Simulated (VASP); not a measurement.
Input of a VASP 6.6.1 run:

The input INCAR:

```
ALGO = Normal
DIPOL = 0.5 0.5 0.405
EDIFF = 1E-6
ENCUT = 400
GGA = RE
GGA_COMPAT = F
IDIPOL = 3
ISIF = 2
ISMEAR = 1
IVDW = 12
LASPH = T
LCHARG = T
LDIPOL = T
LELF = T
LREAL = F
LVACPOTAV = T
LVHAR = T
LWAVE = F
NBANDS = 28
NELM = 120
NELMDL = -8
PREC = Accurate
SIGMA = 0.1
```

File KPOINTS:

```
k-points
0
Gamma
  12 12 1
```

The input POSCAR:

```
Pb
1.0
    3.5650564783      0.0000000000      0.0000000000
   -1.7825282392      3.0874294761      0.0000000000
    0.0000000000      0.0000000000     23.9995303165
Pb
3
Direct
    0.0000000000      0.0000000000      0.2916723747
    0.6666666667      0.3333333333      0.4034619704
    0.3333333333      0.6666666667      0.5209950351
```

Potentials or basis: VASP PAW PBE potentials, release 64 (Pb_d).

Command:

```sh
$ cat potpaw_PBE.64/Pb_d/POTCAR > POTCAR
$ mpirun -np 1 vasp_std > vasp.out
```

Q: Predict the largest force.

A: 0.169 eV/Å.

Q: Estimate the dispersion energy per atom.

A: -0.514 eV.

Q: What does it give for the band gap on the k mesh?

A: Zero (bands 21 and 22 overlap by 3.49 eV).

Forces on the atoms (eV/Å):
```
Pb   0.000  0.000  0.011
Pb   0.000  0.000  0.158
Pb   0.000  0.000 -0.169
```

Caveat: the PAW data sets were made with another functional, which shifts forces and pressure a little; spin-orbit coupling is left out, which moves the levels of the heavy elements.

Run time: the revPBE+D3(BJ) single point behind this (3 atoms in its input) needed 3.9 min of wall time on one MPI rank of Intel Xeon (Emerald Rapids). The host was shared with other jobs.
